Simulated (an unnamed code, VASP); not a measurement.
One calculation of Mg3ZnS4, two programs

File INCAR:

```
PREC = Accurate
ENCUT = 600
EDIFF = 1E-6
ISMEAR = 0
SIGMA = 0.02
LREAL = F
LASPH = T
NELM = 60
ALGO = Normal
ISIF = 3
LWAVE = F
LCHARG = F
GGA = PE
IBRION = 2
NSW = 100
EDIFFG = -0.01
```

Contents of KPOINTS:

```
Automatic mesh
0
Gamma
  8 8 8
```

POSCAR

```
Mg3ZnS4
1.0
   -2.6015733901      2.6015733901      5.1982985855
    2.6015733901     -2.6015733901      5.1982985855
    2.6015733901      2.6015733901     -5.1982985855
Mg Zn S
3 1 4
Direct
    0.7500000000      0.2500000000      0.5000000000
    0.2500000000      0.7500000000      0.5000000000
    0.5000000000      0.5000000000      0.0000000000
    0.0000000000      0.0000000000      0.0000000000
    0.5000000000      0.0000000000      0.5000000000
    0.0000000000      0.5000000000      0.5000000000
    0.2458154878      0.2458154878      0.0000000000
    0.7541845122      0.7541845122      0.0000000000
```

Input for the unnamed code:

```yaml
crystal:
  lattice:
    - [-2.6015733901, 2.6015733901, 5.1982985855]
    - [2.6015733901, -2.6015733901, 5.1982985855]
    - [2.6015733901, 2.6015733901, -5.1982985855]
  atoms:
    - { symbol: Mg, position: [0.75, 0.25, 0.5] }
    - { symbol: Mg, position: [0.25, 0.75, 0.5] }
    - { symbol: Mg, position: [0.5, 0.5, 0.0] }
    - { symbol: Zn, position: [0.0, 0.0, 0.0] }
    - { symbol: S, position: [0.5, 0.0, 0.5] }
    - { symbol: S, position: [0.0, 0.5, 0.5] }
    - { symbol: S, position: [0.2458154878, 0.2458154878, 0.0] }
    - { symbol: S, position: [0.7541845122, 0.7541845122, 0.0] }
basis:
  ecutwfc: 420
kpoints:
  mp_grid: { grid: [8, 8, 8] }
hamiltonian:
  xc: pbe
scf:
  occupations: { method: gaussian, width: 0.02 }
output:
  forces: true
  stress: true
  eigenvalues: true
  write_density: true
  write_potential: true
  elf: true
  volumetric_format: npy
relax:
  adjacent_minimum: "off"
  f_tol: 0.01
  max_steps: 80
  cell: { stress_tol: 0.05 }
```

Alike in both runs: task relaxation of cell and atoms; functional PBE; k mesh 8 × 8 × 8; occupations gaussian, width 0.02 eV; no spin polarisation.

|  | VASP | unnamed code |
| --- | --- | --- |
| version | VASP 6.6.1 | unnamed code |
| potentials or method | VASP PAW PBE potentials, release 64 (Mg, Zn, S) | scalar-relativistic, plane waves, PAW |
| plane-wave cutoff (eV) | 600 | 420 |
| valence electrons in the cell | 42 | 66 |

The unnamed code gave:

* gap on the k mesh at the Fermi level, each at its own relaxed structure (eV): 0.95
* relaxed volume (Å³/atom): 17.59
* relaxed length of the cell vector where the two differ most in proportion (Å): 6.365

Problem. Estimate VASP's values.

Solution. gap on the k mesh at the Fermi level, each at its own relaxed structure (eV): 0.93; relaxed volume (Å³/atom): 17.54; relaxed length of the cell vector where the two differ most in proportion (Å): 6.361.

VASP's potentials hold 42 valence electrons a cell and the unnamed code's 66, so a difference there can come from the potentials and not from the codes.

Cost of the runs:

- unnamed code: 44 s of wall time on 1 thread of an Intel Xeon 6975P-C (Granite Rapids), started by `dft run input.yaml --threads 1 --pin off --max-ram 2560MiB --backend cpu --events-out ev --progress --plain --runs-dir out`.

Each run was timed once on a host shared with other jobs, which can slow it. The unnamed code's time covers its whole relaxation, of 4 steps. The unnamed code was a development build.
